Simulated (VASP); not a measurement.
# ScTeI4 (F-43m) in VASP: notebook, part 2 of 2

VASP 6.6.1.

### Step 3. Single point, PBE

This run uses another cell than the first one, of 35.11 Å³/atom.

Contents of INCAR:

```
SYSTEM = ScTeI4
ALGO = Normal ; EDIFF = 1E-6
ENCUT = 520 ; GGA = PE
ISIF = 2 ; ISMEAR = 0
LASPH = .True. ; LCHARG = .False.
LREAL = .False. ; LWAVE = .False.
NBANDS = 32 ; NELM = 80
PREC = Accurate ; SIGMA = 0.1
```

Contents of KPOINTS:

```
k-points
0
Gamma
  8 8 8
  0 0 0
```

Contents of POSCAR:

```
ScTeI4
1.0
    0.0000000000      4.7227274436      4.7227274436
    4.7227274436      0.0000000000      4.7227274436
    4.7227274436      4.7227274436      0.0000000000
Sc Te I
1 1 4
Direct
    0.0000000000      0.0000000000      0.0000000000
    0.7500000000      0.7500000000      0.7500000000
    0.8757765524      0.3747411492      0.3747411492
    0.3747411492      0.3747411492      0.3747411492
    0.3747411492      0.8757765524      0.3747411492
    0.3747411492      0.3747411492      0.8757765524
```

Potentials or basis: VASP PAW PBE potentials, release 64 (Sc_sv, Te, I).

Launch:

```console
cat potpaw_PBE.64/Sc_sv/POTCAR potpaw_PBE.64/Te/POTCAR potpaw_PBE.64/I/POTCAR > POTCAR
mpirun -np 1 vasp_std > vasp.out
```

OUTCAR:

```text
SYSTEM = ScTeI4
   EDIFF = 1E-6
   ENCUT = 520
   GGA = PE
   ISIF = 2
   ISMEAR = 0
   LASPH = .True.
   LREAL = .False.
   NELM = 80
   PREC = Accurate

 ion  position               nearest neighbor table
   1  0.000  0.000  0.000-
   2  0.750  0.750  0.750-
   3  0.876  0.375  0.375-   4 3.33   5 3.33   6 3.33   5 3.35   6 3.35   4 3.35
   4  0.375  0.375  0.375-   3 3.33   5 3.33   6 3.33   3 3.35   5 3.35   6 3.35
   5  0.375  0.876  0.375-   3 3.33   4 3.33   6 3.33   3 3.35   6 3.35   4 3.35
   6  0.375  0.375  0.876-   3 3.33   4 3.33   5 3.33   5 3.35   3 3.35   4 3.35

  LATTYP: Found a face centered cubic cell.
 ALAT       =     9.4454548872

  Lattice vectors:

 A1 = (   0.0000000000,   4.7227274436,   4.7227274436)
 A2 = (   4.7227274436,   0.0000000000,   4.7227274436)
 A3 = (   4.7227274436,   4.7227274436,   0.0000000000)

Analysis of symmetry for initial positions (statically):
=====================================================================
 Subroutine PRICEL returns:
 Original cell was already a primitive cell.
[... 182 lines left out ...]
 cond. band min:       4.7730549125   @ k =  -0.3750   0.5000   0.1250
 fundamental gap:      0.0084830683
 Fermi energy:         4.7700434704

 k-point     1 :       0.0000    0.0000    0.0000
  band No.  band energies     occupation
      1     -46.9412      2.00000
      2     -25.5079      2.00000
      3     -25.5079      2.00000
      4     -25.5079      2.00000
      5      -9.4968      2.00000
      6      -7.4474      2.00000
[... 829 lines left out ...]
     31       8.9297      0.00000
     32       9.1808      0.00000

 [... further k-points ...]

------------------------ aborting loop because EDIFF is reached ----------------------------------------

  FORCE on cell =-STRESS in cart. coord.  units (eV):
  Direction    XX          YY          ZZ          XY          YZ          ZX
  --------------------------------------------------------------------------------------
  -------------------------------------------------------------------------------------
  Total       -0.0360639     -0.0360639     -0.0360639      0.0000000      0.0000000      0.0000000
  in kB       -0.2742678     -0.2742678     -0.2742678      0.0000000      0.0000000      0.0000000
  external PRESSURE =      -0.2742678 kB  Pullay stress =       0.0000000 kB

 VOLUME and BASIS-vectors are now :
 -----------------------------------------------------------------------------
  energy-cutoff  :      520.00
  volume of cell :      210.67
      direct lattice vectors                 reciprocal lattice vectors
     0.000000000  4.722727444  4.722727444    -0.105871026  0.105871026  0.105871026
     4.722727444  0.000000000  4.722727444     0.105871026 -0.105871026  0.105871026
     4.722727444  4.722727444  0.000000000     0.105871026  0.105871026 -0.105871026

 POSITION                                       TOTAL-FORCE (eV/Angst)
 -----------------------------------------------------------------------------------
      0.00000      0.00000      0.00000        -0.000000     -0.000000      0.000000
      7.08409      7.08409      7.08409        -0.000000     -0.000000      0.000000
      3.53960      5.90585      5.90585        -0.000097      0.000097      0.000097
      3.53960      3.53960      3.53960        -0.000097     -0.000097     -0.000097
      5.90585      3.53960      5.90585         0.000097     -0.000097      0.000097
      5.90585      5.90585      3.53960         0.000097      0.000097     -0.000097
 -----------------------------------------------------------------------------------
    total drift:                                0.000000      0.000000      0.000000

  FREE ENERGIE OF THE ION-ELECTRON SYSTEM (eV)
  ---------------------------------------------------
  free  energy   TOTEN  =       -12.3308668394 eV

  energy  without entropy=      -12.2780714283  energy(sigma->0) =      -12.30446913
```

It took 8.6 min on 1 thread of Intel Xeon 6975P-C (Granite Rapids), shared host; peak memory 0.47 GiB.

What came out:

- Free energy: -12.3309 eV
- Pressure: 0.0 GPa
- Band gap on the k mesh: zero (an odd number of electrons rules out a gap without spin polarisation)

Caveat: spin-orbit coupling is left out, which moves the levels of the heavy elements; an odd number of electrons without spin polarisation forces a metal; a magnetic or distorted state may lie lower.

### Step 4. Relaxation of cell and atoms, PBE

Contents of INCAR:

```
SYSTEM = ScTeI4
PREC     = Accurate       ! precision mode
ENCUT    = 600            ! plane-wave cutoff, eV
EDIFF    = 1E-7           ! SCF threshold, eV
ISMEAR   = 0              ! smearing method
SIGMA    = 0.1            ! smearing width, eV
LREAL    = .FALSE.        ! projectors in reciprocal space
LASPH    = .TRUE.         ! aspherical terms in the spheres
NELM     = 60             ! most SCF steps
ALGO     = Normal         ! electronic algorithm
ISIF     = 3              ! what is computed and relaxed
LWAVE    = .FALSE.        ! write WAVECAR
LCHARG   = .FALSE.        ! write CHGCAR
GGA      = PE             ! functional
IBRION   = 2              ! ionic algorithm
NSW      = 100            ! ionic steps
EDIFFG   = -0.01          ! ionic threshold
```

Contents of KPOINTS:

```
regular mesh
0
G
  8 8 8
  0 0 0
```

Contents of POSCAR:

```
ScTeI4
1.0
    0.0000000000      4.7970519000      4.7970519000
    4.7970519000      0.0000000000      4.7970519000
    4.7970519000      4.7970519000      0.0000000000
Sc Te I
1 1 4
Direct
    0.0000000000      0.0000000000      0.0000000000
    0.7500000000      0.7500000000      0.7500000000
    0.8735129800      0.3754956700      0.3754956700
    0.3754956700      0.3754956700      0.3754956700
    0.3754956700      0.8735129800      0.3754956700
    0.3754956700      0.3754956700      0.8735129800
```

Launch:

```console
cat potpaw_PBE.64/Sc_sv/POTCAR potpaw_PBE.64/Te/POTCAR potpaw_PBE.64/I/POTCAR > POTCAR
mpirun -np 1 vasp_std > vasp.out
```

Run time: 35 min. Hardware: 1 thread of Intel Xeon 6975P-C (Granite Rapids), shared host; peak memory 0.58 GiB.

The run converged. Its results:

```yaml
Free_energy: -12.3311 eV
Relaxed_volume: 35.06 Å³/atom
Relaxed_cell: a = 6.675 Å, b = 6.675 Å, c = 6.675 Å, α = 60.00°, β = 60.00°, γ = 60.00°
Space_group_after_relaxing_to_0.1_Å: F-43m (No. 216)
Energy_gained_by_relaxing: 6.9 meV/atom
Ionic_steps: 6
Pressure_after_relaxing: 0.0 GPa
Band_gap_on_the_k_mesh: zero (an odd number of electrons rules out a gap without spin polarisation)
```

The path:
| step | energy change (eV) | largest force (eV/Å) | pressure (GPa) | volume (Å³) |
| --- | --- | --- | --- | --- |
| 1 | 0.0000 | 0.1459 | -1.11 | 220.78 |
| 2 | -0.0387 | 0.0710 | -0.27 | 212.72 |
| 3 | -0.0410 | 0.0444 | 0.02 | 210.37 |
| 4 | -0.0410 | 0.0419 | 0.04 | 210.16 |
| 5 | -0.0413 | 0.0112 | 0.03 | 210.28 |
| 6 | -0.0413 | 0.0018 | 0.02 | 210.34 |

Final structure:
```yaml
crystal:
  lattice:
    - [0.00000, 4.72022, 4.72022]
    - [4.72022, 0.00000, 4.72022]
    - [4.72022, 4.72022, 0.00000]
  atoms:
    - { symbol: Sc, position: [0.00000, 0.00000, 0.00000] }
    - { symbol: Te, position: [0.75000, 0.75000, 0.75000] }
    - { symbol: I, position: [0.87580, 0.37473, 0.37473] }
    - { symbol: I, position: [0.37473, 0.37473, 0.37473] }
    - { symbol: I, position: [0.37473, 0.87580, 0.37473] }
    - { symbol: I, position: [0.37473, 0.37473, 0.87580] }
```

Levels at points of the mesh, in eV from the Fermi level:
```tsv
k point	band 19	band 20	band 21	band 22	band 23	band 24	band 25	band 26
(0.00, 0.00, 0.00)	-0.23	-0.23	-0.23	0.25	0.53	0.53	0.53	0.62
(0.50, 0.00, 0.00)	-0.93	-0.21	-0.21	-0.20	0.17	0.17	0.31	0.57
(0.50, 0.50, 0.00)	-2.26	-0.54	-0.44	-0.44	0.26	0.26	0.41	0.52
```

Caveat: spin-orbit coupling is left out, which moves the levels of the heavy elements; an odd number of electrons without spin polarisation forces a metal; a magnetic or distorted state may lie lower.

### Step 5. Overview

```csv
task,cell,k mesh,cutoff (eV),gap on the mesh (eV),pressure (GPa)
single point,"a = 6.784 Å, angles 60.0°, 6 atoms, atomic positions A",4 × 4 × 4,520,none,-1.4
single point,"a = 6.679 Å, angles 60.0°, 6 atoms, atomic positions B",8 × 8 × 8,520,none,0.0
relaxation of cell and atoms,"relaxed from a = 6.784 Å, angles 60.0°, 6 atoms, atomic positions A",8 × 8 × 8,600,none,0.0
```

Alike in all rows: level PBE; potentials or basis VASP PAW PBE potentials, release 64 (Sc_sv, Te, I); no spin polarisation; smearing gaussian 0.1 eV.

Caveats: spin-orbit coupling is left out, which moves the levels of the heavy elements; an odd number of electrons without spin polarisation forces a metal; a magnetic or distorted state may lie lower.

Total energies depend on the potentials used, so only differences within one code and one set of settings carry meaning.

The gap in the log of VASP goes by the Fermi energy; the results here count the filled bands.